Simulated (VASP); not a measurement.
Here is a VASP 6.6.1 calculation.

File INCAR:

```
SYSTEM = Yb
  PREC = Accurate
  ENCUT = 600
  EDIFF = 1E-6
  ISMEAR = -1
  SIGMA = 0.1
  LREAL = .False.
  LASPH = .True.
  NELM = 60
  ALGO = Normal
  ISIF = 3
  LWAVE = .False.
  LCHARG = .False.
  GGA = PE
  IBRION = 2
  NSW = 60
  EDIFFG = -0.005
  PSTRESS = 110.0
```

Contents of KPOINTS:

```
Automatic mesh
0
Gamma
  14 14 14
  0 0 0
```

Contents of POSCAR:

```
Yb
1.0
    0.0000000000      2.3323646850      2.3323646850
    2.3323646850      0.0000000000      2.3323646850
    2.3323646850      2.3323646850      0.0000000000
Yb
1
Direct
    0.0000000000      0.0000000000      0.0000000000
```

Potentials or basis: VASP PAW PBE potentials, release 64 (Yb).

Run with:

```console
$ cat potpaw_PBE.64/Yb/POTCAR > POTCAR
$ mpirun -np 1 vasp_std > vasp.out
```

Task: What does it give for the relaxed volume?

Result: 25.81 Å³/atom.

Task: What does it give for the space group after relaxing (to 0.1 Å)?

Result: Fm-3m (No. 225).

The path:
| step | energy change (eV) | largest force (eV/Å) | pressure (GPa) | volume (Å³) |
| --- | --- | --- | --- | --- |
| 1 | 0.0000 | 0.0000 | 11.29 | 25.38 |
| 2 | -0.0117 | 0.0000 | 11.91 | 25.54 |
| 3 | -0.0451 | 0.0000 | 10.53 | 26.05 |
| 4 | -0.0339 | 0.0000 | 11.53 | 25.87 |
| 5 | -0.0398 | 0.0000 | 10.21 | 25.96 |
| 6 | -0.0362 | 0.0000 | 12.07 | 25.91 |
| 7 | -0.0383 | 0.0000 | 9.19 | 25.94 |
| 8 | -0.0370 | 0.0000 | 10.38 | 25.92 |
| 9 | -0.0298 | 0.0000 | 12.24 | 25.81 |
| 10 | -0.0346 | 0.0000 | 10.64 | 25.88 |
| 11 | -0.0335 | 0.0000 | 10.45 | 25.87 |
| 12 | -0.0317 | 0.0000 | 10.40 | 25.84 |
| 13 | -0.0307 | 0.0000 | 10.49 | 25.82 |
| 14 | -0.0303 | 0.0000 | 10.75 | 25.82 |
| 15 | -0.0300 | 0.0000 | 10.48 | 25.81 |
| 16 | -0.0251 | 0.0000 | 11.52 | 25.74 |
| 17 | -0.0260 | 0.0000 | 11.30 | 25.75 |
| 18 | -0.0275 | 0.0000 | 11.85 | 25.77 |
| 19 | -0.0291 | 0.0000 | 11.90 | 25.80 |
| 20 | -0.0297 | 0.0000 | 11.00 | 25.81 |

Caveat: the cell is relaxed towards a set pressure, so the run minimises the enthalpy, not the energy; spin-orbit coupling is left out, which moves the levels of the heavy elements. Spin polarisation is off, so any magnetic state and its effect on volume and gap are missing.

Time and hardware: the PBE cell relaxation behind this needed 11 min of wall time on one MPI rank of Intel Xeon 6975P-C (Granite Rapids). The host was shared with other jobs, which can slow a run.
